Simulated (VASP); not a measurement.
Crystal: CaO.

```
Ca O
1.0
     0.00000    2.45350    2.45350
     2.45350    0.00000    2.45350
     2.45350    2.45350    0.00000
Ca O
1 1
Direct
  0.00000 0.00000 0.00000
  0.50000 0.50000 0.50000
```

| Property | Result |
| --- | --- |
| Program | VASP 6.6.1 |
| Task | relaxation of cell and atoms |
| Functional | r2SCAN |
| Potentials or basis | VASP PAW PBE potentials, release 64 (Ca_sv, O) |
| Cutoff | 600 eV |
| k mesh | 8 × 8 × 8 |
| Occupations | gaussian, width 0.02 eV |
| Spin | no spin polarisation |

At the start: pressure -6.3 GPa; volume 14.77 Å³/atom.

Question: Where does the relaxation end?

Answer: Over 3 steps the energy falls by 18.3 meV/atom and the volume is 13.89 Å³/atom (-6.0 %); space group Fm-3m (No. 225, to 0.1 Å) before and after.

Step by step:
```tsv
step	energy change (eV)	largest force (eV/Å)	pressure (GPa)	volume (Å³)
1	0.0000	0.0000	-6.28	29.54
2	-0.0310	0.0000	2.88	27.13
3	-0.0366	0.0000	0.01	27.77
```

Final structure:
```xyz
2
Lattice="0.0000 2.4035 2.4035 2.4035 0.0000 2.4035 2.4035 2.4035 0.0000" Properties=species:S:1:pos:R:3 pbc="T T T"
Ca    0.0000    0.0000    0.0000
O     2.4035    2.4035    2.4035
```

Caveat: the PAW data sets were made with another functional, which shifts forces and pressure a little.

The r2SCAN cell relaxation behind this (2 atoms in its input) needed 82 s of wall time on one MPI rank of Intel Xeon 6975P-C (Granite Rapids). Launch command: `mpirun -np 1 vasp_std > vasp.out`. The host was shared with other jobs, which can slow a run.
